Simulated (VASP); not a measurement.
# CO2 (I-42d) in VASP: a series of runs, part 2 of 2

VASP 6.6.1. Earlier steps stand in the parts before.

### 3 Relaxation of cell and atoms, PBEsol

This run uses another cell than the first one, of 7.84 Å³/atom.

Input file INCAR:

```
PREC = Accurate
ENCUT = 600
EDIFF = 1E-7
ISMEAR = 0
SIGMA = 0.01
LREAL = False
LASPH = True
NELM = 100
ALGO = Normal
ISIF = 3
LWAVE = False
LCHARG = False
GGA = PS
IBRION = 2
NSW = 60
EDIFFG = -0.02
```

Input file KPOINTS:

```
regular mesh
0
Gamma
  6 6 6
```

Input file POSCAR:

```
CO2
1.0
   -1.9747270000      1.9747270000      3.0140580000
    1.9747270000     -1.9747270000      3.0140580000
    1.9747270000      1.9747270000     -3.0140580000
C O
2 4
Direct
    0.7500000000      0.2500000000      0.5000000000
    0.0000000000      0.0000000000      0.0000000000
    0.7097980000      0.1250000000      0.0847980000
    0.0402020000      0.6250000000      0.9152020000
    0.3750000000      0.2902020000      0.4152020000
    0.8750000000      0.9597980000      0.5847980000
```

Potentials or basis: VASP PAW PBE potentials, release 64 (C, O).

The run is started by

```console
$ cat potpaw_PBE.64/C/POTCAR potpaw_PBE.64/O/POTCAR > POTCAR
$ mpirun -np 1 vasp_std > vasp.out
```

OUTCAR:

```text
PREC = Accurate
   ENCUT = 600
   EDIFF = 1E-7
   ISMEAR = 0
   LREAL = False
   LASPH = True
   NELM = 100
   ISIF = 3
   GGA = PS
   IBRION = 2
   NSW = 60
   EDIFFG = -0.02

 ion  position               nearest neighbor table
   1  0.750  0.250  0.500-   3 1.40   4 1.40   6 1.40   5 1.40
   2  0.000  0.000  0.000-   3 1.40   5 1.40   6 1.40   4 1.40
   3  0.710  0.125  0.085-   1 1.40   2 1.40
   4  0.040  0.625  0.915-   1 1.40   2 1.40
   5  0.375  0.290  0.415-   2 1.40   1 1.40
   6  0.875  0.960  0.585-   1 1.40   2 1.40

  LATTYP: Found a body centered tetragonal cell.
 ALAT       =     3.9494540000
 C/A-ratio  =     1.5263162959

  Lattice vectors:

 A1 = (  -1.9747270000,   1.9747270000,   3.0140580000)
 A2 = (   1.9747270000,  -1.9747270000,   3.0140580000)
 A3 = (   1.9747270000,   1.9747270000,  -3.0140580000)

Analysis of symmetry for initial positions (statically):
=====================================================================
 Subroutine PRICEL returns:
 Original cell was already a primitive cell.

 Routine SETGRP: Setting up the symmetry group for a
 body centered tetragonal supercell.

[... 183 lines left out ...]
  Direction    XX          YY          ZZ          XY          YZ          ZX
  --------------------------------------------------------------------------------------
  -------------------------------------------------------------------------------------
  Total       -1.4269368     -1.4269368     -1.9214718      0.0000000      0.0000000      0.0000000
  in kB      -48.6283576    -48.6283576    -65.4815388      0.0000000      0.0000000      0.0000000
  external PRESSURE =     -54.2460847 kB  Pullay stress =       0.0000000 kB
[... 147 lines left out ...]
--------------------------------------- Ionic step        5  -------------------------------------------

 number of electron      31.9999992 magnetization

 Free energy of the ion-electron system (eV)
  ---------------------------------------------------
  ext. energy  EPLUGINS =         0.00000000
  ---------------------------------------------------
  free energy    TOTEN  =       -46.13723362 eV

  energy without entropy =      -46.13723362  energy(sigma->0) =      -46.13723362

 E-fermi :   2.4613     XC(G=0): -11.4989

 val. band max:        2.3717560999   @ k =   0.5000  -0.0000   0.0000
 cond. band min:       9.9260165488   @ k =   0.0000   0.0000   0.0000
 fundamental gap:      7.5542604489
 Fermi energy:         2.4613335629

 k-point     1 :       0.0000    0.0000    0.0000
  band No.  band energies     occupation
      1     -21.8168      2.00000
      2     -16.6037      2.00000
      3     -16.6037      2.00000
      4     -15.8804      2.00000
      5     -12.2764      2.00000
      6      -7.4634      2.00000
[... 541 lines left out ...]
     19      11.6951      0.00000
     20      12.8763      0.00000

 [... further k-points ...]

------------------------ aborting loop because EDIFF is reached ----------------------------------------

  FORCE on cell =-STRESS in cart. coord.  units (eV):
  Direction    XX          YY          ZZ          XY          YZ          ZX
  --------------------------------------------------------------------------------------
  -------------------------------------------------------------------------------------
  Total       -0.0505685     -0.0505685      0.0296881      0.0000000     -0.0000000      0.0000000
  in kB       -1.7717744     -1.7717744      1.0401846      0.0000000     -0.0000000      0.0000000
  external PRESSURE =      -0.8344547 kB  Pullay stress =       0.0000000 kB
[... 21 lines left out ...]
  FREE ENERGIE OF THE ION-ELECTRON SYSTEM (eV)
  ---------------------------------------------------
  free  energy   TOTEN  =       -46.1372336157 eV

  energy  without entropy=      -46.1372336157  energy(sigma->0) =      -46.13723362

 reached required accuracy - stopping structural energy minimisation
```

OSZICAR:

```text
N       E                     dE             d eps       ncg     rms          rms(c)
DAV:   1     0.196318033867E+03    0.19632E+03   -0.20639E+04  1200   0.178E+03
[... 50 lines left out ...]
DAV:   2    -0.461377489133E+02    0.29386E-02   -0.19752E-02  1440   0.114E+00    0.169E-01
DAV:   3    -0.461373073621E+02    0.44155E-03   -0.10089E-03  1376   0.258E-01    0.703E-02
DAV:   4    -0.461372316895E+02    0.75673E-04   -0.24744E-04  1420   0.133E-01    0.148E-02
DAV:   5    -0.461372325290E+02   -0.83944E-06   -0.19618E-05  1392   0.375E-02    0.743E-03
DAV:   6    -0.461372334271E+02   -0.89808E-06   -0.19846E-06  1520   0.113E-02    0.291E-03
DAV:   7    -0.461372335504E+02   -0.12330E-06   -0.66636E-07  1368   0.648E-03    0.986E-04
DAV:   8    -0.461372336157E+02   -0.65383E-07   -0.81030E-08   744   0.238E-03
   5 F= -.46137234E+02 E0= -.46137234E+02  d E =-.630388E-02
```

Run time: 2.4 min. Hardware: 1 thread of Intel Xeon 8481C, shared host; peak memory 0.21 GiB.

Results:

```yaml
Free_energy: -46.1372 eV
Relaxed_volume: 7.62 Å³/atom
Relaxed_cell: a = 4.063 Å, b = 4.063 Å, c = 4.063 Å, α = 122.23°, β = 122.23°, γ = 86.18°
Space_group_after_relaxing_to_0.1_Å: I-42d (No. 122)
Energy_gained_by_relaxing: 3.6 meV/atom
Ionic_steps: 5
Pressure_after_relaxing: -0.1 GPa
Largest_force_after_relaxing: 0.006 eV/Å
Band_gap_on_the_k_mesh: 7.55 eV (least direct gap 7.99 eV)
```

Forces in eV/Å, atoms in the order of the input:
```
C    0.000  0.000  0.000
C    0.000  0.000  0.000
O    0.000 -0.006  0.000
O    0.000  0.006  0.000
O    0.006  0.000  0.000
O   -0.006  0.000  0.000
```

Step by step:
```
step  energy change (eV)  largest force (eV/Å)  pressure (GPa)  volume (Å³)
   1              0.0000                0.1236           -5.42        47.01
   2              0.0058                0.5600            6.28        45.23
   3             -0.0154                0.1819           -0.27        46.18
   4             -0.0207                0.0759           -0.16        45.91
   5             -0.0217                0.0060           -0.08        45.73
```

Final structure:
```
C O
1.0
    -1.96284    1.96284    2.96723
     1.96284   -1.96284    2.96723
     1.96284    1.96284   -2.96723
C O
2 4
Cartesian
  0.0000 1.9628 1.4836
  0.0000 0.0000 0.0000
  -0.9814 1.3052 2.2254
  2.9443 0.6576 -0.7418
  0.6576 0.9814 0.7418
  1.3052 0.9814 3.7090
```

Levels at points of the mesh, in eV from the valence-band top:
```tsv
k point	band 13	band 14	band 15	band 16	band 17	band 18	band 19	band 20
(0.00, 0.00, 0.00)	-1.29	-0.90	-0.90	-0.44	7.55	9.36	9.39	9.39
(0.50, 0.00, 0.00)	-1.74	-1.44	-0.45	0.00	8.30	9.55	9.77	10.35
(0.50, 0.50, 0.00)	-0.67	-0.67	-0.54	-0.54	9.01	9.01	9.95	9.95
(0.50, 0.50, 0.50)	-2.90	-2.90	-0.03	-0.03	8.87	8.87	10.79	10.79
```

Caveat: the PAW data sets were made with another functional, which shifts forces and pressure a little. A k mesh can miss the band edges.
